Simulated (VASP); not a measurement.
P2C2O, 10 atoms in the cell. The typed cell holds 10 atoms: a = 2.960 Å, b = 4.824 Å, c = 7.042 Å, α = 75.43°, β = 86.77°, γ = 88.33°. 

```yaml
Program: VASP 6.6.1
Task: single point
Functional: PBE
Dispersion: D3(BJ)
Potentials_or_basis: VASP PAW PBE potentials, release 64 (P, C, O)
Cutoff: 520 eV
k_mesh: 6 × 4 × 4
Occupations: gaussian, width 0.1 eV
Spin: no spin polarisation
Dipole_correction: no
Further_INCAR_settings: ALGO = Normal; EDIFF = 1e-06; NBANDS = 35
```

Potentials or basis: VASP PAW PBE potentials, release 64 (P, C, O).

The run is started by

```sh
$ cat potpaw_PBE.64/P/POTCAR potpaw_PBE.64/C/POTCAR potpaw_PBE.64/O/POTCAR > POTCAR
$ mpirun -np 1 vasp_std > vasp.out
```

Hardware: 1 thread of Intel(R) Xeon(R) 6975P-C (Granite Rapids), with other jobs on the host.

Task: How long does it take, and how much memory?

Result: Run time: 71 s on 1 thread of Intel(R) Xeon(R) 6975P-C (Granite Rapids) (shared host), peak memory 0.29 GiB. Counts: scf iterations 15, k points 52.
